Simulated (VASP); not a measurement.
A run of VASP 6.6.1:

INCAR

```
  PREC = Accurate
  ENCUT = 600
  EDIFF = 1E-6
  ISMEAR = -1
  SIGMA = 0.05
  LREAL = False
  LASPH = True
  NELM = 120
  ALGO = Normal
  ISIF = 2
  LWAVE = False
  LCHARG = True
  GGA = PS
  LELF = True
  LVHAR = True
  NBANDS = 16
  GGA_COMPAT = False
```

The input KPOINTS:

```
Automatic mesh
0
Gamma
  7 7 4
```

File POSCAR:

```
Mg3Sb2
1.0
    4.6123452552      0.0000000000      0.0000000000
   -2.3061726276      3.9944081620      0.0000000000
    0.0000000000      0.0000000000      7.2919749081
Sb Mg
2 3
Direct
    0.6666666667      0.3333333333      0.7650000000
    0.3333333333      0.6666666667      0.2350000000
    0.0000000000      0.0000000000      0.0000000000
    0.6666666667      0.3333333333      0.3700000000
    0.3333333333      0.6666666667      0.6300000000
```

Potentials or basis: VASP PAW PBE potentials, release 64 (Sb, Mg).

Command:

```console
$ cat potpaw_PBE.64/Sb/POTCAR potpaw_PBE.64/Mg/POTCAR > POTCAR
$ mpirun -np 1 vasp_std > vasp.out
```

Hardware: 1 thread of Intel(R) Xeon(R) Platinum 8175M CPU @ 2.50GHz (Skylake/Cascade Lake), on a shared host.

Q: How long does it take, and how much memory?

A: Wall time 72 s on 1 thread of Intel(R) Xeon(R) Platinum 8175M CPU @ 2.50GHz (Skylake/Cascade Lake), on a shared host, peak memory 0.32 GiB. Counts: scf iterations 12, k points 28.
